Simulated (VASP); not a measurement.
# CuB16As16 (a cell with a defect) in VASP: notebook

The runs below take CuB16As16 (a cell with a defect) through single point, with PBE.

Program: VASP 6.6.1. These are calculated values, not measurements. Logs are shortened: lines on timing, memory, paths and dates and some standing lists are left out, and cuts for length are marked.

### Step 1. The cell of the first run

The cell holds a defect, 33 atoms: a = 8.330 Å, b = 8.330 Å, c = 8.330 Å, α = 109.47°, β = 109.47°, γ = 109.47°.

### Step 2. Single point, PBE

INCAR reads:

```
SYSTEM = CuB16As16
PREC = Accurate ; ENCUT = 520
EDIFF = 1E-6 ; ISMEAR = -1
SIGMA = 0.01 ; LREAL = Auto
LASPH = .True. ; NELM = 120
ALGO = Normal ; ISIF = 2
LWAVE = .False. ; LCHARG = .True.
GGA = PE ; LELF = .True.
LVHAR = .True. ; NBANDS = 92
NELECT = 138.0 ; GGA_COMPAT = .False.
```

KPOINTS reads:

```
Automatic mesh
0
Gamma
  1 1 1
  0 0 0
```

POSCAR reads:

```
CuB16As16
1.0
   -4.8093418000      4.8093418000     -4.8093418000
    4.8093418000      4.8093418000      4.8093418000
    4.8093418000     -4.8093418000     -4.8093418000
B As Cu
16 16 1
Direct
   -0.0001215343     -0.0029378240      0.7464540158
    0.0162658433      0.2644320269      0.5191631420
    0.0005660858      0.4973680598      0.2467916712
   -0.0161870383      0.7482784858      0.0029881428
    0.2521446906      0.0001753878      0.4980351989
    0.2485876550      0.2488698142      0.2464902786
    0.2477235035      0.4960370045     -0.0012759542
    0.2408276534      0.7484959792      0.7427071413
    0.5001388132      0.0014574759      0.2514595656
    0.5001131340      0.2315570501      0.0029338734
    0.5002025433      0.4893274585      0.7427041264
    0.5001287286      0.7483195518      0.5038395275
    0.7595999935      0.0079126212      0.0020409238
    0.7483960695      0.2482270027      0.7462112591
    0.7519299211      0.5005880430      0.4980877009
    0.7527780621      0.7484473239      0.2512595383
   -0.0001472135     -0.0004700227     -0.0035612981
    0.0015330580      0.2500553194      0.7560416064
    0.0006123499      0.4998413712      0.4967862754
   -0.0009790321      0.7487708609      0.2548027466
    0.2487422499     -0.0031905613      0.7449724201
    0.2516844405      0.2489747142      0.4966800239
    0.2531083359      0.5016291419      0.2521071594
    0.2206267602      0.7495565194     -0.0126062988
    0.5002676250     -0.0046337942      0.4991783907
    0.5002544215      0.2476221382      0.2548968343
    0.5004866778      0.4677363543     -0.0133686693
    0.5002490154      0.7487544345      0.7571417569
    0.7795989880      0.0286373907      0.2667001127
    0.7515988986      0.2483025848     -0.0034942411
    0.7486041021      0.4973180530      0.7450226349
    0.7472824036      0.7488106792      0.4992660326
    0.4998931455      0.7474053934      0.0612327034
```

Potentials or basis: VASP PAW PBE potentials, release 64 (B, As, Cu).

On the command line:

```sh
$ cat potpaw_PBE.64/B/POTCAR potpaw_PBE.64/As/POTCAR potpaw_PBE.64/Cu/POTCAR > POTCAR
$ mpirun -np 1 vasp_gam > vasp.out
```

OUTCAR:

```text
SYSTEM = CuB16As16
   PREC = Accurate
   ENCUT = 520
   EDIFF = 1E-6
   ISMEAR = -1
   LREAL = Auto
   LASPH = .True.
   NELM = 120
   ISIF = 2
   GGA = PE
   NELECT = 138.0

 ion  position               nearest neighbor table
   1  1.000  0.997  0.746-  17 2.08  18 2.08  32 2.08  21 2.08
   2  0.016  0.264  0.519-  29 2.02  18 2.06  22 2.07  19 2.07
   3  0.001  0.497  0.247-  19 2.08  20 2.08  23 2.08  30 2.08
   4  0.984  0.748  0.003-  24 2.02  20 2.06  31 2.07  17 2.07
   5  0.252  0.000  0.498-  21 2.08  25 2.08  20 2.08  22 2.08
   6  0.249  0.249  0.246-  22 2.08  17 2.08  23 2.08  26 2.08
   7  0.248  0.496  0.999-  18 2.04  23 2.08  33 2.16  27 2.23  24 2.23
   8  0.241  0.748  0.743-  21 2.04  19 2.04  24 2.10  28 2.12
   9  0.500  0.001  0.251-  26 2.04  25 2.08  33 2.18  24 2.22  29 2.22
  10  0.500  0.232  0.003-  27 2.02  26 2.06  21 2.07  30 2.07
  11  0.500  0.489  0.743-  31 2.04  22 2.04  27 2.10  28 2.12
  12  0.500  0.748  0.504-  23 2.07  32 2.07  25 2.07  28 2.11
  13  0.760  0.008  0.002-  30 2.04  17 2.04  29 2.10  28 2.12
  14  0.748  0.248  0.746-  30 2.08  25 2.08  18 2.08  31 2.08
  15  0.752  0.501  0.498-  31 2.08  19 2.08  26 2.08  32 2.08
  16  0.753  0.748  0.251-  20 2.04  32 2.08  33 2.17  27 2.22  29 2.22
  17  1.000  1.000  0.996-  13 2.04   4 2.07   1 2.08   6 2.08
  18  0.002  0.250  0.756-   7 2.04   2 2.06   1 2.08  14 2.08
  19  0.001  0.500  0.497-   8 2.04   2 2.07   3 2.08  15 2.08
  20  0.999  0.749  0.255-  16 2.04   4 2.06   3 2.08   5 2.08
  21  0.249  0.997  0.745-   8 2.04  10 2.07   5 2.08   1 2.08
  22  0.252  0.249  0.497-  11 2.04   2 2.07   6 2.08   5 2.08
  23  0.253  0.502  0.252-  12 2.07   3 2.08   6 2.08   7 2.08
  24  0.221  0.750  0.987-   4 2.02   8 2.10  33 2.21   9 2.22   7 2.23
  25  0.500  0.995  0.499-  12 2.07  14 2.08   5 2.08   9 2.08
  26  0.500  0.248  0.255-   9 2.04  10 2.06   6 2.08  15 2.08
  27  0.500  0.468  0.987-  10 2.02  11 2.10  33 2.20  16 2.22   7 2.23
  28  0.500  0.749  0.757-  12 2.11  13 2.12   8 2.12  11 2.12  33 2.54
  29  0.780  0.029  0.267-   2 2.02  13 2.10  33 2.21   9 2.22  16 2.22
  30  0.752  0.248  0.997-  13 2.04  10 2.07  14 2.08   3 2.08
  31  0.749  0.497  0.745-  11 2.04   4 2.07  15 2.08  14 2.08
  32  0.747  0.749  0.499-  12 2.07   1 2.08  15 2.08  16 2.08
  33  0.500  0.747  0.061-   7 2.16  16 2.17   9 2.18  27 2.20  24 2.21  29 2.21  28 2.54

  LATTYP: Found a body centered cubic cell.
 ALAT       =     9.6186836000

  Lattice vectors:

 A1 = (  -4.8093418000,   4.8093418000,  -4.8093418000)
 A2 = (   4.8093418000,   4.8093418000,   4.8093418000)
 A3 = (   4.8093418000,  -4.8093418000,  -4.8093418000)

Analysis of symmetry for initial positions (statically):
=====================================================================
 Subroutine PRICEL returns:
 Original cell was already a primitive cell.

 Routine SETGRP: Setting up the symmetry group for a
 body centered cubic supercell.

 Subroutine GETGRP returns: Found  1 space group operations
 (whereof  1 operations were pure point group operations)
 out of a pool of 48 trial point group operations.

The static configuration has the point symmetry C_1 .

Analysis of symmetry for dynamics (positions and initial velocities):
=====================================================================
 Subroutine PRICEL returns:
 Original cell was already a primitive cell.

 Routine SETGRP: Setting up the symmetry group for a
 body centered cubic supercell.

 Subroutine GETGRP returns: Found  1 space group operations
 (whereof  1 operations were pure point group operations)
 out of a pool of 48 trial point group operations.

The dynamic configuration has the point symmetry C_1 .

 Subroutine INISYM returns: Found  1 space group operations
 (whereof  1 operations are pure point group operations),
 and found     1 'primitive' translations

----------------------------------------------------------------------------------------

                                     Primitive cell

  volume of cell :     444.9559

[... 41 lines left out ...]
   TEBEG  =    0.0;   TEEND  =   0.0 temperature during run
   PSTRESS=    0.0 pullay stress
   NELECT =     138.0000    total number of electrons
   NUPDOWN=      -1.0000    fix difference up-down
   EMIN   =  10.00;   EMAX   =-10.00  energy-range for DOS
   EFERMI =   0.00;   METHOD = LEGACY
   ISMEAR =    -1;   SIGMA  =   0.01  broadening in eV -4-tet -1-fermi 0-gaus
   EFERMI_NEDOS =   21; number of points for ismear=-14 and -15
   IALGO  =     38    algorithm
   IMIX   =      4    mixing-type and parameters
     AMIX     =   0.40;   BMIX     =  1.00
     AMIX_MAG =   1.60;   BMIX_MAG =  1.00
  volume/ion in A,a.u.               =      13.48        90.99
  Fermi-wavevector in a.u.,A,eV,Ry     =   1.108142  2.094085 16.707675  1.227979
  Thomas-Fermi vector in A             =   2.244666
   LORBIT       =      0    0 simple, 1 ext, 2 COOP (PROOUT), +10 PAW based schemes
   GGA     = PE    functional components
   LHFCALC =     F    Hartree Fock is set to
   AEXX    =    0.0000 exact exchange contribution
   IVDW    =     0    specifies the selected vdW correction
   LEPSILON=     F    determine dielectric tensor
   LRPA    =     F    only Hartree local field effects (RPA)
 non-spin polarized calculation
  energy-cutoff  :      520.00
  volume of cell :      444.96
 maximum number of plane-waves:      5997
 NGX is ok and might be reduce to    64
   NGX = 31   NGY = 31   NGZ = 31

 number of electron     137.9999995 magnetization

 Free energy of the ion-electron system (eV)
  ---------------------------------------------------
  ext. energy  EPLUGINS =         0.00000000
  ---------------------------------------------------
  free energy    TOTEN  =      -183.35264859 eV

  energy without entropy =     -183.35264859  energy(sigma->0) =     -183.35264859

 E-fermi :   6.6307     XC(G=0): -10.6176

 val. band max:        6.3857277608   @ k =   0.0000   0.0000   0.0000
 cond. band min:       7.2836505961   @ k =   0.0000   0.0000   0.0000
 fundamental gap:      0.8979228354
 Fermi energy:         6.6307440611

 k-point     1 :       0.0000    0.0000    0.0000
  band No.  band energies     occupation
      1      -9.1088      2.00000
      2      -6.9435      2.00000
      3      -6.9402      2.00000
      4      -6.7884      2.00000
      5      -6.5828      2.00000
      6      -6.5783      2.00000
[... 73 lines left out ...]
     80       9.5586      0.00000
     81       9.5591      0.00000
 [bands above 81 left out]

------------------------ aborting loop because EDIFF is reached ----------------------------------------

  FORCE on cell =-STRESS in cart. coord.  units (eV):
  Direction    XX          YY          ZZ          XY          YZ          ZX
  --------------------------------------------------------------------------------------
  -------------------------------------------------------------------------------------
  Total        6.2735050      6.2231834      6.2209762      1.9328233     -1.8430507      1.9617869
  in kB       22.5893590     22.4081632     22.4002157      6.9596246     -6.6363753      7.0639154
  external PRESSURE =      22.4659126 kB  Pullay stress =       0.0000000 kB

 VOLUME and BASIS-vectors are now :
 -----------------------------------------------------------------------------
  energy-cutoff  :      520.00
  volume of cell :      444.96
      direct lattice vectors                 reciprocal lattice vectors
    -4.809341800  4.809341800 -4.809341800     0.000000000  0.103964330 -0.103964330
     4.809341800  4.809341800  4.809341800     0.103964330  0.103964330  0.000000000
     4.809341800 -4.809341800 -4.809341800     0.103964330  0.000000000 -0.103964330

 POSITION                                       TOTAL-FORCE (eV/Angst)
 -----------------------------------------------------------------------------------
      3.57641      6.01402     -3.60350        -0.001182      0.000433     -0.004256
      3.69035     -1.14686     -1.30332         0.005921      0.008032     -0.003952
      3.57620      1.20783      1.20238        -0.000920     -0.003748      0.000351
     -1.11839      8.31585     -1.14714         0.006096     -0.002211      0.007180
      1.18341     -1.18173     -3.60703         0.005222     -0.002904     -0.000120
      1.18681      1.20699     -1.18410         0.000378     -0.001576     -0.001865
[... 25 lines left out ...]
      2.40849      4.79408     -2.39379        -0.008597      0.005058     -0.001651
      1.48486      5.70420      0.89588         0.022763      0.007919     -0.000842
 -----------------------------------------------------------------------------------
    total drift:                               -0.012290      0.013835      0.023537

  FREE ENERGIE OF THE ION-ELECTRON SYSTEM (eV)
  ---------------------------------------------------
  free  energy   TOTEN  =      -183.3526485856 eV

  energy  without entropy=     -183.3526485856  energy(sigma->0) =     -183.35264859
```

It took 2.8 min on 1 thread of Intel Xeon 8481C, shared host; peak memory 0.54 GiB.

Results:

- Free energy: -183.3526 eV
- Largest force: 0.042 eV/Å

Forces on the atoms (eV/Å):
```
B   -0.001  0.000 -0.004
B    0.006  0.008 -0.004
B   -0.001 -0.004  0.000
B    0.006 -0.002  0.007
B    0.005 -0.003  0.000
B    0.000 -0.002 -0.002
B    0.000  0.022 -0.013
B   -0.004  0.006 -0.030
B   -0.014 -0.008 -0.007
B   -0.004  0.002  0.000
B    0.029  0.002  0.001
B    0.013 -0.011 -0.012
B   -0.004 -0.029  0.005
B    0.005  0.001 -0.002
B    0.001 -0.003 -0.003
B   -0.001 -0.014  0.021
As  -0.002  0.010 -0.003
As  -0.006 -0.010  0.011
As   0.000 -0.006  0.011
As  -0.007  0.007 -0.007
As   0.011  0.008  0.007
As  -0.011 -0.010  0.005
As  -0.009 -0.002  0.004
As  -0.003 -0.020  0.011
As  -0.003  0.005  0.004
As   0.006  0.007  0.005
As   0.000 -0.012 -0.008
As  -0.029  0.020  0.022
As   0.001  0.014 -0.015
As   0.008  0.007  0.008
As  -0.009  0.003 -0.010
As  -0.009  0.005 -0.002
Cu   0.023  0.008 -0.001
```

Caveat: the k points lie up to 0.92 Å⁻¹ apart, too coarse for converged energies, forces and pressures; the cell carries a net charge on a neutralising background, which shifts energy and pressure; the cell is charged against a uniform background, so pressure and absolute levels hang on convention.

### Step 3. Single point, PBE, collinear spin

INCAR reads:

```
SYSTEM = CuB16As16
  ALGO = Normal
  EDIFF = 1E-6
  ENCUT = 520
  GGA = PE
  GGA_COMPAT = .FALSE.
  ISIF = 2
  ISMEAR = -1
  ISPIN = 2
  LASPH = .TRUE.
  LCHARG = .TRUE.
  LELF = .TRUE.
  LMAXMIX = 4
  LORBIT = 11
  LREAL = Auto
  LVHAR = .TRUE.
  LWAVE = .FALSE.
  MAGMOM = 0.01 0.04 0.01 0.04 0.01 0.01 0 0.01 0 0.04 0.01 0.04 0.01 0.01 0.01 0 0 0 0 0 0 0 0 0.01 0 0 0.01 0 0.01 0 0 0 0.05
  NBANDS = 96
  NELM = 200
  NUPDOWN = 1.0
  PREC = Accurate
  SIGMA = 0.01
```

KPOINTS reads:

```
k-points
0
G
  1 1 1
  0 0 0
```

POSCAR reads:

```
CuB16As16
1.0
   -4.8093418000      4.8093418000     -4.8093418000
    4.8093418000      4.8093418000      4.8093418000
    4.8093418000     -4.8093418000     -4.8093418000
B As Cu
16 16 1
Direct
    0.0013420755     -0.0015379443      0.7468348371
    0.0200395405      0.2680772242      0.5214711502
    0.0014113158      0.4984952411      0.2468669413
   -0.0173044469      0.7493802998      0.0027849965
    0.2525520228      0.0006312714      0.4979280117
    0.2503453799      0.2495757320      0.2468665255
    0.2498145380      0.4977762238      0.0004298925
    0.2402726918      0.7495017302      0.7426239699
    0.5013600822      0.0012271950      0.2521355417
    0.5013755728      0.2306748088      0.0027888432
    0.5013660081      0.4885194477      0.7428597610
    0.5013779640      0.7493950628      0.5074937697
    0.7625615214      0.0106401254      0.0037678753
    0.7502516249      0.2494776936      0.7467766171
    0.7524667929      0.5006465750      0.4979322742
    0.7530345421      0.7494305146      0.2520482117
    0.0010664661      0.0028897925     -0.0028024625
    0.0040258108      0.2521997917      0.7587814823
    0.0017521109      0.5032493220      0.4975523886
   -0.0012207492      0.7495672277      0.2561485649
    0.2478638553     -0.0043686851      0.7436513454
    0.2552856609      0.2499566573      0.4976184059
    0.2532844515      0.5014405506      0.2526486057
    0.2205493068      0.7495407168     -0.0120067366
    0.5013957419     -0.0025520124      0.5007238205
    0.5014063463      0.2468698523      0.2561608327
    0.5013712063      0.4685986344     -0.0117934017
    0.5014032274      0.7496129720      0.7633012276
    0.7822362511      0.0303719316      0.2688335647
    0.7548798050      0.2491358589     -0.0028347954
    0.7474483307      0.4960315983      0.7437005205
    0.7494729320      0.7495408207      0.5007357764
    0.5013957419      0.7495229389      0.0639552173
```

Potentials or basis: VASP PAW PBE potentials, release 64 (B, As, Cu).

On the command line:

```sh
$ cat potpaw_PBE.64/B/POTCAR potpaw_PBE.64/As/POTCAR potpaw_PBE.64/Cu/POTCAR > POTCAR
$ mpirun -np 1 vasp_gam > vasp.out
```

It took 5.9 min on 1 thread of Intel Xeon (Emerald Rapids), shared host; peak memory 0.74 GiB.

The run converged. Its results:

```
Free energy                                           : -176.1563 eV
Pressure                                              : 6.0 GPa
Largest force                                         : 0.064 eV/Å
Net moment                                            : 1.00 μB per cell
Site moments                                          : B +0.00, +0.04, +0.01 (each value once); As +0.01; Cu +0.09 μB
Valence electrons inside the program's atomic spheres : B 1.84, 1.86, 1.79, 1.81 (each value once); As 2.94, 2.93, 2.91, 2.92, 2.88 (each value once); Cu 10.39
```

Forces on the atoms (eV/Å):
```
B   -0.011 -0.001 -0.004
B    0.008  0.016 -0.005
B   -0.010 -0.005 -0.001
B    0.008 -0.004  0.016
B    0.002  0.007  0.000
B   -0.001 -0.005  0.010
B    0.005  0.026  0.006
B   -0.001  0.001 -0.014
B   -0.032  0.000 -0.002
B   -0.010 -0.005 -0.005
B    0.011  0.001  0.002
B    0.020 -0.016 -0.016
B   -0.002 -0.015  0.002
B    0.002 -0.001  0.010
B   -0.001  0.008 -0.004
B    0.002  0.002  0.029
As  -0.006  0.002 -0.008
As  -0.007 -0.024  0.005
As  -0.008 -0.010  0.004
As  -0.008  0.005 -0.021
As   0.016  0.010  0.000
As   0.001 -0.013  0.006
As  -0.009  0.009  0.004
As   0.029 -0.033 -0.024
As  -0.010  0.008  0.006
As   0.029  0.010  0.009
As   0.011 -0.025 -0.032
As  -0.043  0.034  0.033
As   0.029 -0.022 -0.034
As   0.012  0.002  0.010
As   0.001  0.008 -0.014
As  -0.010  0.013  0.015
Cu  -0.020  0.018  0.016
```

Stress tensor (GPa, compression positive):
```
 6.05  1.47  1.47
 1.47  6.04 -1.46
 1.47 -1.46  6.04
```

Caveat: the k points lie up to 0.92 Å⁻¹ apart, too coarse for converged energies, forces and pressures; the total moment is fixed, so each spin has its own Fermi level and the state may be an excited one.

### Step 4. Single point, PBE

INCAR reads:

```
PREC = Accurate
ENCUT = 520
EDIFF = 1E-6
ISMEAR = -1
SIGMA = 0.01
LREAL = Auto
LASPH = True
NELM = 120
ALGO = Normal
ISIF = 2
LWAVE = False
LCHARG = False
GGA = PE
NBANDS = 92
NELECT = 138.0
GGA_COMPAT = False
```

KPOINTS reads:

```
regular mesh
0
Gamma
  1 1 1
```

POSCAR reads:

```
CuB16As16
1.0
   -4.8093418000      4.8093418000     -4.8093418000
    4.8093418000      4.8093418000      4.8093418000
    4.8093418000     -4.8093418000     -4.8093418000
B As Cu
16 16 1
Direct
    0.0121627870      0.0146487821      0.7594927023
    0.0009118711      0.2473938326      0.4956062803
   -0.0117038885      0.5027263814      0.2475760820
   -0.0004836421      0.7466894950     -0.0050796972
    0.2521728649     -0.0007301415      0.5002749025
    0.2449442250      0.2404221925      0.2475804485
    0.2418833072      0.4929546700     -0.0107532386
    0.2475307536      0.7466126654      0.7469245584
    0.5002387229      0.0026316491      0.2475751464
    0.5002144992      0.2405420634     -0.0076774539
    0.5002366436      0.5027241981      0.7354269351
    0.5002764619      0.7513958563      0.5058349149
    0.7528647683     -0.0007340921     -0.0004342590
    0.7482248402      0.2473105571      0.7483323394
    0.7554617973      0.4956954817      0.5028286823
    0.7585206358      0.7513089421      0.2476448025
    0.0003998468     -0.0033179176     -0.0026392385
   -0.0019919566      0.2519988286      0.7453794405
    0.0000161145      0.4965029726      0.4971753099
    0.0023665401      0.7541817885      0.2475734829
    0.2500438833     -0.0033527457      0.7478291520
    0.2505725420      0.2468019636      0.4977506485
    0.2235166567      0.4806227330      0.2476328466
    0.2509855922      0.7512643414     -0.0015945009
    0.5002109644      0.0005546497      0.4968018701
    0.5002050385      0.2533177201      0.2475813842
    0.5001666756      0.4805796918     -0.0294444658
    0.5001897557      0.7542153689      0.7496992624
    0.7494686695      0.0005039151      0.2476188114
    0.7504019573      0.2468356481     -0.0019592078
    0.7498829674      0.4964503667      0.7473927097
    0.7768762661      0.7573441755      0.5243851664
    0.5001782157      0.6378386331      0.2472858136
```

On the command line:

```sh
$ cat potpaw_PBE.64/B/POTCAR potpaw_PBE.64/As/POTCAR potpaw_PBE.64/Cu/POTCAR > POTCAR
$ mpirun -np 1 vasp_gam > vasp.out
```

It took 86 s on 1 thread of Intel Xeon 8481C, shared host; peak memory 0.54 GiB.

The run converged. Its results:

```yaml
Free_energy: -183.7259 eV
Largest_force: 1.205 eV/Å
```

Forces in eV/Å, atoms in the order of the input:
```
B    0.004  0.003  0.002
B   -0.042 -0.015 -0.023
B    0.003  0.002  0.003
B   -0.042 -0.022 -0.016
B   -0.014 -0.021 -0.041
B   -0.037 -0.044 -0.036
B   -0.045 -0.042 -0.013
B   -0.022 -0.041 -0.013
B    0.068  0.066  0.066
B   -0.048 -0.038 -0.037
B    0.003  0.001  0.001
B   -0.019 -0.044 -0.041
B   -0.021 -0.013 -0.041
B   -0.015 -0.041 -0.021
B   -0.037 -0.036 -0.043
B   -0.047 -0.014 -0.041
As  -0.050 -0.030 -0.016
As  -0.022 -0.025  0.024
As  -0.049 -0.017 -0.030
As  -0.021  0.022 -0.024
As  -0.031 -0.045 -0.015
As  -0.017 -0.029 -0.048
As  -0.061 -0.154 -0.064
As   0.009  0.008 -0.022
As  -0.025  0.004  0.005
As   0.102  0.107  0.109
As  -0.154 -0.068 -0.069
As   0.026 -0.018 -0.019
As   0.007 -0.021  0.005
As  -0.031 -0.015 -0.045
As  -0.016 -0.048 -0.029
As  -0.062 -0.063 -0.156
Cu   0.706  0.692  0.689
```

Levels at points of the mesh, in eV from the Fermi level:
| k point | band 66 | band 67 | band 68 | band 69 | band 70 | band 71 | band 72 | band 73 |
| --- | --- | --- | --- | --- | --- | --- | --- | --- |
| (0.00, 0.00, 0.00) | -2.07 | -0.59 | -0.29 | -0.29 | 0.43 | 0.77 | 0.88 | 0.89 |

Caveat: the k points lie up to 0.92 Å⁻¹ apart, too coarse for converged energies, forces and pressures; the cell carries a net charge on a neutralising background, which shifts energy and pressure; the cell is charged against a uniform background, so pressure and absolute levels hang on convention.
